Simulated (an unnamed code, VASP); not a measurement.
SrTa2O2 in VASP and in the unnamed code

```
CELL_PARAMETERS angstrom
2.83161 1.63483 4.53362
-2.83161 1.63483 4.53362
0.00000 -3.26966 4.53362
ATOMIC_POSITIONS crystal
Sr 0.50000 0.50000 0.50000
Ta 0.18921 0.18921 0.18921
Ta 0.81079 0.81079 0.81079
O 0.31732 0.31732 0.31732
O 0.68268 0.68268 0.68268
```

Alike in both runs: task relaxation of cell and atoms; functional PBE; k mesh 12 × 12 × 12; occupations gaussian, width 0.1 eV; no spin polarisation.

|  | VASP | unnamed code |
| --- | --- | --- |
| version | VASP 6.6.1 | unnamed code |
| potentials or method | VASP PAW PBE potentials, release 64 (Sr_sv, Ta_pv, O) | scalar-relativistic, plane waves, PAW |
| plane-wave cutoff (eV) | 600 | 420 |
| valence electrons in the cell | 44 | 48 |

VASP gave:

| Quantity | Value |
| --- | --- |
| gap on the k mesh at the Fermi level, each at its own relaxed structure (eV) | none |
| relaxed volume (Å³/atom) | 25.21 |
| relaxed length of the cell vector where the two differ most in proportion (Å) | 5.596 |

Question: Which values does the unnamed code return?

Answer: gap on the k mesh at the Fermi level, each at its own relaxed structure (eV): none; relaxed volume (Å³/atom): 25.20; relaxed length of the cell vector where the two differ most in proportion (Å): 5.593.

A gap of «none» marks a metal or a gap that the smearing closes. VASP's potentials hold 44 valence electrons a cell and the unnamed code's 48, so a difference there can come from the potentials and not from the codes.

Spin-orbit coupling is off throughout.

How long it took:

- unnamed code: 239 s of wall time on 1 thread of an Intel Xeon at 2.7 GHz, started by `dft run input.yaml --threads 1 --pin off --max-ram 2560MiB --backend cpu --events-out ev --progress --plain --runs-dir out`.

Each time is that of a single run on a host shared with other jobs, which can slow it. The unnamed code's time covers its whole relaxation, of 5 steps. The unnamed code was a development build.
